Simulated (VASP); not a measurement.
**SnGeH2: single point with HSE06**

SnGeH2, a slab with vacuum:

```
Ge Sn H
1.0
     4.34041    0.00000    0.00000
    -2.17021    3.75891    0.00000
     0.00000    0.00000   31.86627
Ge Sn H
1 1 2
Cartesian
  0.0000 2.5059 10.3893
  2.1702 1.2530 9.6102
  0.0000 2.5059 11.9257
  2.1702 1.2530 7.8893
```

```json
{"Program": "VASP 6.6.1", "Task": "single point", "Functional": "HSE06", "Potentials or basis": "VASP PAW PBE potentials, release 64 (Ge_d, Sn_d, H)", "Cutoff": "410 eV", "k mesh": "6 × 6 × 1", "Occupations": "gaussian, width 0.01 eV", "Spin": "no spin polarisation", "Dipole correction": "yes", "Grid for exact exchange (PRECFOCK)": "Normal", "Further INCAR settings": "ALGO = Normal; EDIFF = 1e-06; NBANDS = 23", "Share of exact exchange": "0.25", "Screening parameter": "0.2079 1/Å"}
```

The largest force is 0.060 eV/Å and the band gap on the k mesh is 1.43 eV. The ionisation potential of the upper face is 5.17 eV.

Forces on the atoms (eV/Å):
```
Ge   0.000  0.000 -0.011
Sn   0.000  0.000 -0.060
H    0.000  0.000  0.035
H    0.000  0.000  0.035
```

Levels at points of the mesh, in eV from the valence-band top:
| k point | band 12 | band 13 | band 14 | band 15 | band 16 | band 17 | band 18 | band 19 |
| --- | --- | --- | --- | --- | --- | --- | --- | --- |
| (0.00, 0.00, 0.00) | -6.43 | -2.71 | 0.00 | 0.00 | 1.43 | 4.37 | 4.58 | 4.58 |
| (0.50, 0.00, 0.00) | -7.69 | -3.81 | -2.98 | -1.51 | 2.41 | 4.32 | 5.16 | 6.94 |

Run time: 76 min on 1 thread of Intel Xeon 8259CL, on a shared host, peak memory 0.69 GiB.

Caveat: the PAW data sets were made with another functional, which shifts forces and pressure a little; spin-orbit coupling is left out, which moves the levels of the heavy elements.
